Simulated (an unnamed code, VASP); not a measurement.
**Two plane-wave programs on P**

```
P
1.0
     2.57540   -4.36483    0.00000
     2.57540    4.36483    0.00000
     0.00000    0.00000    5.15765
P
4
Direct
  0.15250 0.84750 0.07850
  0.65250 0.34750 0.42150
  0.84750 0.15250 0.92150
  0.34750 0.65250 0.57850
```

Alike in both runs: task relaxation of cell and atoms; functional r2SCAN; k mesh 4 × 4 × 4; occupations gaussian, width 0.1 eV; no spin polarisation.

|  | VASP | unnamed code |
| --- | --- | --- |
| version | VASP 6.6.1 | unnamed code |
| potentials or method | VASP PAW PBE potentials, release 64 (P) | scalar-relativistic, plane waves, PAW |
| plane-wave cutoff (eV) | 600 | 500 |
| valence electrons in the cell | 20 | 20 |

|  | VASP | unnamed code | unnamed code less VASP |
| --- | --- | --- | --- |
| gap on the k mesh at the Fermi level, each at its own relaxed structure (eV) | 0.14 | 0.08 | -0.065 |
| relaxed volume (Å³/atom) | 20.08 | 20.09 | +0.012 |
| relaxed length of the cell vector where the two differ most in proportion (Å) | 4.435 | 4.421 | -0.0138 |

VASP's potentials were made for PBE, not for r2SCAN.

Noted on VASP's run: the volume moved by over 15 %.
